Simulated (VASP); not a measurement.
Set up this calculation in VASP 6.6.1, as the native input.

* Task: single point
* Functional: r2SCAN
* Potentials or basis: VASP PAW PBE potentials, release 64 (Cd, Se)
* Cutoff: 550 eV
* k mesh: 6 × 6 × 4
* Occupations: methfessel-paxton, width 0.1 eV
* Spin: no spin polarisation
* Dipole correction: no
* Further INCAR settings: ALGO = Normal; EDIFF = 1e-06; NBANDS = 26

CdSe:

```
Cd Se
1.0
     4.30000    0.00000    0.00000
    -2.15000    3.72391    0.00000
     0.00000    0.00000    7.02000
Cd Se
2 2
Direct
  0.33333 0.66667 0.00000
  0.66667 0.33333 0.50000
  0.33333 0.66667 0.38500
  0.66667 0.33333 0.88500
```

These files were run (other wordings do the same):

POSCAR

```
CdSe
1.0
    4.3000000000      0.0000000000      0.0000000000
   -2.1500000000      3.7239092363      0.0000000000
    0.0000000000      0.0000000000      7.0200000000
Cd Se
2 2
Direct
    0.3333333333      0.6666666667      0.0000000000
    0.6666666667      0.3333333333      0.5000000000
    0.3333333333      0.6666666667      0.3850000000
    0.6666666667      0.3333333333      0.8850000000
```

INCAR.step1

```
SYSTEM = CdSe
PREC = Accurate ; ENCUT = 550
ISMEAR = 1 ; SIGMA = 0.1
LREAL = .False. ; LASPH = .True.
NELM = 120 ; NBANDS = 26
GGA = PE ; ALGO = Normal
EDIFF = 1E-5 ; LWAVE = .True.
LCHARG = .False. ; GGA_COMPAT = .False.
```

INCAR.step2

```
SYSTEM = CdSe
PREC = Accurate ; ENCUT = 550
EDIFF = 1E-6 ; ISMEAR = 1
SIGMA = 0.1 ; LREAL = .False.
LASPH = .True. ; NELM = 120
ALGO = Normal ; ISIF = 2
LWAVE = .False. ; LCHARG = .False.
METAGGA = R2SCAN ; LMIXTAU = .True.
NBANDS = 26 ; ISTART = 1
GGA_COMPAT = .False.
```

KPOINTS

```
regular mesh
0
Gamma
  6 6 4
  0 0 0
```

Potentials or basis: VASP PAW PBE potentials, release 64 (Cd, Se).

Command:

```sh
$ cat potpaw_PBE.64/Cd/POTCAR potpaw_PBE.64/Se/POTCAR > POTCAR
$ cp INCAR.step1 INCAR
$ mpirun -np 1 vasp_std > vasp.out
$ cp INCAR.step2 INCAR
$ mpirun -np 1 vasp_std > vasp.out
```

Results of the run:

```json
{
  "Pressure": "1.8 GPa",
  "Largest force": "0.287 eV/Å",
  "Band gap on the k mesh": "1.19 eV"
}
```

Caveat: the PAW data sets were made with another functional, which shifts forces and pressure a little.

Run time: 4.4 min on 1 thread of Intel Xeon 8481C (shared host), peak memory 0.3 GiB.
